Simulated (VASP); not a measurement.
Runs of VASP 6.6.1 on AlN. The structure is that of space group Fm-3m (No. 225), or close to it. The cells are those of the table. 

```tsv
task	cell	k mesh	gap on the mesh (eV)	pressure (GPa)
single point	a = 2.844 Å, angles 60.0°, 2 atoms	16 × 16 × 16	4.71	4.6
single point	a = 2.860 Å, angles 60.0°, 2 atoms	16 × 16 × 16	4.54	(a)
relaxation of cell and atoms	relaxed to 20 GPa from a = 2.797 Å, angles 60.0°, 2 atoms	16 × 16 × 16	5.01	20.0
single point	a = 2.797 Å, angles 60.0°, 2 atoms	10 × 10 × 10	5.02	(b)
single point	a = 2.748 Å, angles 60.0°, 2 atoms	16 × 16 × 16	4.90	39.9
```

Alike in all rows: level PBEsol; potentials or basis VASP PAW PBE potentials, release 64 (Al, N); no spin polarisation; cutoff (eV) 600; smearing gaussian 0.02 eV.

Q: Fill in the values left out.

A: (a) -0.3; (b) 19.8.

Caveats: the PAW data sets were made with another functional, which shifts forces and pressure a little; the cell stands under pressure (at least some runs); the cell is relaxed towards a set pressure, so the run minimises the enthalpy, not the energy (at least some runs).

A k mesh can miss the band edges.

Wall-clock times with 2 atoms in the input: PBEsol single point (4 runs), 5.3 to 12 s each; PBEsol cell relaxation, 20 s. They ran on one MPI rank of Intel Xeon 8259CL. Launch command: `mpirun -np 1 vasp_std > vasp.out`. Each time covers all that its run computed. The hosts were shared with other jobs.
